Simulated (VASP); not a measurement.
# GaSb (I-4m2) in VASP: notebook

GaSb is run at these levels: PBE; tasks: single point.

Program: VASP 6.6.1. These are calculated values, not measurements. Logs are shortened: lines on timing, memory, paths and dates and some standing lists are left out, and cuts for length are marked.

**1. The cell of the first run**

Symmetry: I-4m2, No. 119, tetragonal system. Conventional cell: a = 4.326 Å, b = 4.326 Å, c = 5.873 Å, α = 90.00°, β = 90.00°, γ = 90.00°. Within 3.4 Å of Ga (site symmetry -4m2) lie 4 Sb at 2.61 Å. Within 3.4 Å of Sb (site symmetry -4m2) lie 4 Ga at 2.61 Å.

**2. Single point, PBE (strain -0.0400 x Voigt [0, 1, 0, 0, 0, 0])**

Contents of INCAR:

```
SYSTEM = GaSb
  PREC = Accurate
  ENCUT = 520
  EDIFF = 1E-6
  ISMEAR = 0
  SIGMA = 0.15
  LREAL = .False.
  LASPH = .True.
  NELM = 80
  ALGO = Normal
  ISIF = 2
  LWAVE = .False.
  LCHARG = .False.
  GGA = PE
  NBANDS = 16
```

Contents of KPOINTS:

```
regular mesh
0
Gamma
  14 14 14
  0 0 0
```

Contents of POSCAR:

```
GaSb
1.0
    0.0000000000      2.9366400000      3.0590000000
    3.0590000000      0.0000000000      3.0590000000
    3.0590000000      2.9366400000      0.0000000000
Ga Sb
1 1
Direct
    0.0000000000      0.0000000000      0.0000000000
    0.7500000000      0.7500000000      0.7500000000
```

Potentials or basis: VASP PAW PBE potentials, release 64 (Ga_d, Sb).

Run with:

```
> cat potpaw_PBE.64/Ga_d/POTCAR potpaw_PBE.64/Sb/POTCAR > POTCAR
> mpirun -np 1 vasp_std > vasp.out
```

OUTCAR:

```text
SYSTEM = GaSb
   PREC = Accurate
   ENCUT = 520
   EDIFF = 1E-6
   ISMEAR = 0
   LREAL = .False.
   LASPH = .True.
   NELM = 80
   ISIF = 2
   GGA = PE

 ion  position               nearest neighbor table
   1  0.000  0.000  0.000-   2 2.61   2 2.61   2 2.61   2 2.61
   2  0.750  0.750  0.750-   1 2.61   1 2.61   1 2.61   1 2.61

  LATTYP: Found a body centered tetragonal cell.
 ALAT       =     4.3260792873
 C/A-ratio  =     1.3576450199

  Lattice vectors:

 A1 = (   0.0000000000,  -2.9366400000,   3.0590000000)
 A2 = (   0.0000000000,  -2.9366400000,  -3.0590000000)
 A3 = (   3.0590000000,   2.9366400000,   0.0000000000)

Analysis of symmetry for initial positions (statically):
=====================================================================
 Subroutine PRICEL returns:
 Original cell was already a primitive cell.

 Routine SETGRP: Setting up the symmetry group for a
 body centered tetragonal supercell.

 Subroutine GETGRP returns: Found  8 space group operations
 (whereof  8 operations were pure point group operations)
 out of a pool of 16 trial point group operations.

The static configuration has the point symmetry D_2d.

Analysis of symmetry for dynamics (positions and initial velocities):
=====================================================================
 Subroutine PRICEL returns:
 Original cell was already a primitive cell.

 Routine SETGRP: Setting up the symmetry group for a
 body centered tetragonal supercell.

 Subroutine GETGRP returns: Found  8 space group operations
 (whereof  8 operations were pure point group operations)
 out of a pool of 16 trial point group operations.

The dynamic configuration has the point symmetry D_2d.

 Subroutine INISYM returns: Found  8 space group operations
 (whereof  8 operations are pure point group operations),
 and found     1 'primitive' translations

----------------------------------------------------------------------------------------

                                     Primitive cell

  volume of cell :      54.9591

  direct lattice vectors                    reciprocal lattice vectors
     0.000000000  2.936640000  3.059000000    -0.163452109  0.170262613  0.163452109
     3.059000000  0.000000000  3.059000000     0.163452109 -0.170262613  0.163452109
     3.059000000  2.936640000  0.000000000     0.163452109  0.170262613 -0.163452109

  length of vectors
     4.240440483  4.326079287  4.240440483     0.287093262  0.287093262  0.287093262

  position of ions in fractional coordinates (direct lattice)
     0.000000000  0.000000000  0.000000000
     0.750000000  0.750000000  0.750000000

  ion indices of the primitive-cell ions
   primitive index   ion index
                 1           1
                 2           2

----------------------------------------------------------------------------------------

 KPOINTS: regular mesh

Automatic generation of k-mesh.
 Grid dimensions read from file:
 generate k-points for:   14   14   14

 Generating k-lattice:

  Cartesian coordinates                     Fractional coordinates (reciprocal lattice)
    -0.011675151  0.012161615  0.011675151     0.071428571  0.000000000  0.000000000
     0.011675151 -0.012161615  0.011675151    -0.000000000  0.071428571 -0.000000000
     0.011675151  0.012161615 -0.011675151     0.000000000  0.000000000  0.071428571

  Length of vectors
     0.020506662  0.020506662  0.020506662

  Shift w.r.t. Gamma in fractional coordinates (k-lattice)
     0.000000000  0.000000000  0.000000000

 Subroutine IBZKPT returns following result:
 ===========================================

 Found    244 irreducible k-points:

 Following reciprocal coordinates:
            Coordinates               Weight
  0.000000  0.000000  0.000000      1.000000
  0.071429  0.000000  0.000000      8.000000
  0.142857  0.000000  0.000000      8.000000
  0.214286  0.000000  0.000000      8.000000
  0.285714  0.000000  0.000000      8.000000
  0.357143  0.000000  0.000000      8.000000
[... 16 lines left out ...]
  0.214286  0.142857  0.000000     16.000000
  0.285714  0.142857  0.000000     16.000000
 [... further k-points ...]
   k-points           NKPTS =    244   k-points in BZ     NKDIM =    244   number of bands    NBANDS=     16
   number of dos      NEDOS =    301   number of ions     NIONS =      2
   total plane-waves  NPLWV =  32768
   dimension x,y,z NGX =    32 NGY =   32 NGZ =   32
   dimension x,y,z NGXF=    64 NGYF=   64 NGZF=   64
   ions per type =               1   1
   NGX,Y,Z   is equivalent  to a cutoff of  12.55, 12.30, 12.55 a.u.
   NGXF,Y,Z  is equivalent  to a cutoff of  25.09, 24.59, 25.09 a.u.
 SYSTEM =  GaSb
   PREC   = accura    normal or accurate (medium, high low for compatibility)
   ISTART =      0    job   : 0-new  1-cont  2-samecut
   ICHARG =      2    charge: 1-file 2-atom 10-const
   ISPIN  =      1    spin polarized calculation?
   LNONCOLLINEAR =      F non collinear calculations
   LSORBIT =      F    spin-orbit coupling
   LASPH  =      T    aspherical Exc in radial PAW
   ENCUT  =  520.0 eV  38.22 Ry    6.18 a.u.   7.88  8.04  7.88*2*pi/ulx,y,z
   NELM   =     80;   NELMIN=  2; NELMDL= -5     # of ELM steps
   EDIFF  = 0.1E-05   stopping-criterion for ELM
   LREAL  =      F    real-space projection
   EDIFFG = 0.1E-04   stopping-criterion for IOM
   NSW    =      0    number of steps for IOM
   IBRION =     -1    ionic relax: 0-MD 1-quasi-New 2-CG
   NFREE  =      0    steps in history (QN), initial steepest desc. (CG)
   ISIF   =      2    stress and relaxation
   ISYM   =      2    0-nonsym 1-usesym 2-fastsym
   POTIM  = 0.5000    time-step for ionic-motion
   TEBEG  =    0.0;   TEEND  =   0.0 temperature during run
   PSTRESS=    0.0 pullay stress
   NELECT =      18.0000    total number of electrons
   NUPDOWN=      -1.0000    fix difference up-down
   EMIN   =  10.00;   EMAX   =-10.00  energy-range for DOS
   EFERMI =   0.00;   METHOD = LEGACY
   ISMEAR =     0;   SIGMA  =   0.15  broadening in eV -4-tet -1-fermi 0-gaus
   EFERMI_NEDOS =   21; number of points for ismear=-14 and -15
   IALGO  =     38    algorithm
   IMIX   =      4    mixing-type and parameters
     AMIX     =   0.40;   BMIX     =  1.00
     AMIX_MAG =   1.60;   BMIX_MAG =  1.00
  volume/ion in A,a.u.               =      27.48       185.44
  Fermi-wavevector in a.u.,A,eV,Ry     =   1.128459  2.132478 17.325927  1.273420
  Thomas-Fermi vector in A             =   2.265149
   LORBIT       =      0    0 simple, 1 ext, 2 COOP (PROOUT), +10 PAW based schemes
   GGA     = PE    functional components
   LHFCALC =     F    Hartree Fock is set to
   AEXX    =    0.0000 exact exchange contribution
   IVDW    =     0    specifies the selected vdW correction
   LEPSILON=     F    determine dielectric tensor
   LRPA    =     F    only Hartree local field effects (RPA)
 non-spin polarized calculation
 Gauss-broadening in eV      SIGMA  =   0.15
  energy-cutoff  :      520.00
  volume of cell :       54.96
 maximum number of plane-waves:      1506
   NGX = 15   NGY = 17   NGZ = 15

 number of electron      17.9999996 magnetization

 Free energy of the ion-electron system (eV)
  ---------------------------------------------------
  ext. energy  EPLUGINS =         0.00000000
  ---------------------------------------------------
  free energy    TOTEN  =        -7.29390683 eV

  energy without entropy =       -7.29381560  energy(sigma->0) =       -7.29386122

 E-fermi :   5.5325     XC(G=0):  -9.2716

 val. band max:        5.4493879904   @ k =   0.0000   0.0000   0.0000
 cond. band min:       5.6166283130   @ k =   0.0000   0.0000   0.0000
 fundamental gap:      0.1672403226
 Fermi energy:         5.5325402757

 k-point     1 :       0.0000    0.0000    0.0000
  band No.  band energies     occupation
      1      -9.8242      2.00000
      2      -9.8242      2.00000
      3      -9.8189      2.00000
      4      -9.7688      2.00000
      5      -9.7642      2.00000
      6      -6.4688      2.00000
[... 8 lines left out ...]
     15      13.6251      0.00000
     16      14.2506      0.00000

 k-point     2 :       0.0714    0.0000    0.0000
  band No.  band energies     occupation
      1      -9.8252      2.00000
      2      -9.8235      2.00000
      3      -9.8189      2.00000
      4      -9.7689      2.00000
      5      -9.7642      2.00000
      6      -6.4135      2.00000
[... 8 lines left out ...]
     15      13.2311      0.00000
     16      13.6881      0.00000

 k-point     3 :       0.1429    0.0000    0.0000
  band No.  band energies     occupation
      1      -9.8292      2.00000
      2      -9.8215      2.00000
      3      -9.8177      2.00000
      4      -9.7692      2.00000
      5      -9.7643      2.00000
      6      -6.2497      2.00000
[... 8 lines left out ...]
     15      12.8163      0.00000
     16      13.1879      0.00000

 k-point     4 :       0.2143    0.0000    0.0000
  band No.  band energies     occupation
      1      -9.8356      2.00000
      2      -9.8188      2.00000
      3      -9.8153      2.00000
      4      -9.7695      2.00000
      5      -9.7643      2.00000
      6      -5.9851      2.00000
[... 8 lines left out ...]
     15      12.7291      0.00000
     16      13.0674      0.00000
[... 324 lines left out ...]
 k-point    22 :       0.1429    0.1429    0.0000
  band No.  band energies     occupation
      1      -9.8350      2.00000
      2      -9.8186      2.00000
      3      -9.8143      2.00000
      4      -9.7690      2.00000
      5      -9.7650      2.00000
      6      -6.1822      2.00000
[... 8 lines left out ...]
     15      12.5021      0.00000
     16      14.2974      0.00000

 k-point    23 :       0.2143    0.1429    0.0000
  band No.  band energies     occupation
      1      -9.8401      2.00000
      2      -9.8159      2.00000
      3      -9.8120      2.00000
      4      -9.7695      2.00000
      5      -9.7651      2.00000
      6      -5.9884      2.00000
[... 8 lines left out ...]
     15      13.1864      0.00000
     16      14.1621      0.00000

 k-point    24 :       0.2857    0.1429    0.0000
  band No.  band energies     occupation
      1      -9.8457      2.00000
      2      -9.8133      2.00000
      3      -9.8098      2.00000
      4      -9.7701      2.00000
      5      -9.7650      2.00000
      6      -5.6991      2.00000
[... 8 lines left out ...]
     15      13.6994      0.00000
     16      14.2221      0.00000

 [... further k-points ...]

------------------------ aborting loop because EDIFF is reached ----------------------------------------

  FORCE on cell =-STRESS in cart. coord.  units (eV):
  Direction    XX          YY          ZZ          XY          YZ          ZX
  --------------------------------------------------------------------------------------
  -------------------------------------------------------------------------------------
  Total        1.4909661      2.0405968      1.4909661      0.0000000     -0.0000000      0.0000000
  in kB       43.4648994     59.4878285     43.4648994      0.0000000     -0.0000000      0.0000000
  external PRESSURE =      48.8058757 kB  Pullay stress =       0.0000000 kB

 VOLUME and BASIS-vectors are now :
 -----------------------------------------------------------------------------
  energy-cutoff  :      520.00
  volume of cell :       54.96
      direct lattice vectors                 reciprocal lattice vectors
     0.000000000  2.936640000  3.059000000    -0.163452109  0.170262613  0.163452109
     3.059000000  0.000000000  3.059000000     0.163452109 -0.170262613  0.163452109
     3.059000000  2.936640000  0.000000000     0.163452109  0.170262613 -0.163452109

 POSITION                                       TOTAL-FORCE (eV/Angst)
 -----------------------------------------------------------------------------------
      0.00000      0.00000      0.00000        -0.000000      0.000000     -0.000000
      4.58850      4.40496      4.58850         0.000000     -0.000000      0.000000
 -----------------------------------------------------------------------------------
    total drift:                               -0.000002     -0.000001     -0.000003

  FREE ENERGIE OF THE ION-ELECTRON SYSTEM (eV)
  ---------------------------------------------------
  free  energy   TOTEN  =        -7.2939068292 eV

  energy  without entropy=       -7.2938156041  energy(sigma->0) =       -7.29386122
```

It took 85 s on 1 thread of Intel Xeon Platinum 8488C (Sapphire Rapids), shared host; peak memory 0.35 GiB.

What came out:

```
Free energy            : -7.2939 eV
Pressure               : 4.9 GPa
Band gap on the k mesh : 0.17 eV
```

Levels at points of the mesh, in eV from the valence-band top:
| k point | band 5 | band 6 | band 7 | band 8 | band 9 | band 10 | band 11 | band 12 | band 13 | band 14 |
| --- | --- | --- | --- | --- | --- | --- | --- | --- | --- | --- |
| (0.00, 0.00, 0.00) | -15.21 | -11.92 | -0.23 | -0.23 | 0.00 | 0.17 | 2.54 | 2.66 | 2.66 | 5.69 |
| (0.50, 0.00, 0.00) | -15.21 | -10.19 | -6.72 | -1.53 | -1.22 | 0.31 | 3.47 | 3.74 | 6.30 | 9.30 |
| (0.50, 0.50, 0.00) | -15.21 | -9.35 | -7.22 | -2.80 | -2.76 | 0.81 | 1.11 | 8.69 | 8.71 | 10.10 |
| (0.50, 0.00, 0.50) | -15.21 | -9.19 | -7.02 | -3.04 | -3.04 | 0.49 | 0.85 | 8.81 | 8.81 | 10.32 |

Caveat: the cell differs from its parent crystal (strain -0.0400 x Voigt [0, 1, 0, 0, 0, 0]); the cell stands under pressure; semilocal functionals underestimate gaps, and a narrow one can read as zero; spin-orbit coupling is left out, which moves the levels of the heavy elements.

**3. Single point, PBE (strain -0.0300 x Voigt [0, 1, 0, 0, 0, 0])**

Contents of INCAR:

```
SYSTEM = GaSb
PREC = Accurate
ENCUT = 520
EDIFF = 1E-7
ISMEAR = 0
SIGMA = 0.15
LREAL = .FALSE.
LASPH = .TRUE.
NELM = 80
ALGO = Normal
ISIF = 2
LWAVE = .FALSE.
LCHARG = .FALSE.
GGA = PE
NBANDS = 16
```

Contents of KPOINTS:

```
Automatic mesh
0
G
  14 14 14
  0 0 0
```

Contents of POSCAR:

```
GaSb
1.0
    0.0000000000      2.9672300000      3.0590000000
    3.0590000000      0.0000000000      3.0590000000
    3.0590000000      2.9672300000      0.0000000000
Ga Sb
1 1
Direct
    0.0000000000      0.0000000000      0.0000000000
    0.7500000000      0.7500000000      0.7500000000
```

Potentials or basis: VASP PAW PBE potentials, release 64 (Ga_d, Sb).

Run with:

```
> cat potpaw_PBE.64/Ga_d/POTCAR potpaw_PBE.64/Sb/POTCAR > POTCAR
> mpirun -np 1 vasp_std > vasp.out
```

It took 100 s on 1 thread of Intel Xeon Platinum 8488C (Sapphire Rapids), shared host; peak memory 0.35 GiB.

It converged, with:

```yaml
Free_energy: -7.3135 eV
Pressure: 4.2 GPa
Band_gap_on_the_k_mesh: 0.13 eV
```

Stress tensor (GPa, compression positive):
```
3.82 0.00 0.00
0.00 5.04 0.00
0.00 0.00 3.82
```

Levels at points of the mesh, in eV from the valence-band top:
```tsv
k point	band 6	band 7	band 8	band 9	band 10	band 11	band 12	band 13
(0.00, 0.00, 0.00)	-11.81	-0.17	-0.17	0.00	0.13	2.60	2.69	2.69
(0.50, 0.00, 0.00)	-10.10	-6.63	-1.44	-1.20	0.34	3.54	3.74	6.34
(0.50, 0.50, 0.00)	-9.27	-7.12	-2.74	-2.72	0.83	1.14	8.70	8.72
(0.50, 0.00, 0.50)	-9.15	-6.97	-2.92	-2.92	0.60	0.95	8.78	8.78
```

Caveat: the cell differs from its parent crystal (strain -0.0300 x Voigt [0, 1, 0, 0, 0, 0]); the cell stands under pressure; semilocal functionals underestimate gaps, and a narrow one can read as zero; spin-orbit coupling is left out, which moves the levels of the heavy elements. A k mesh can miss the band edges.
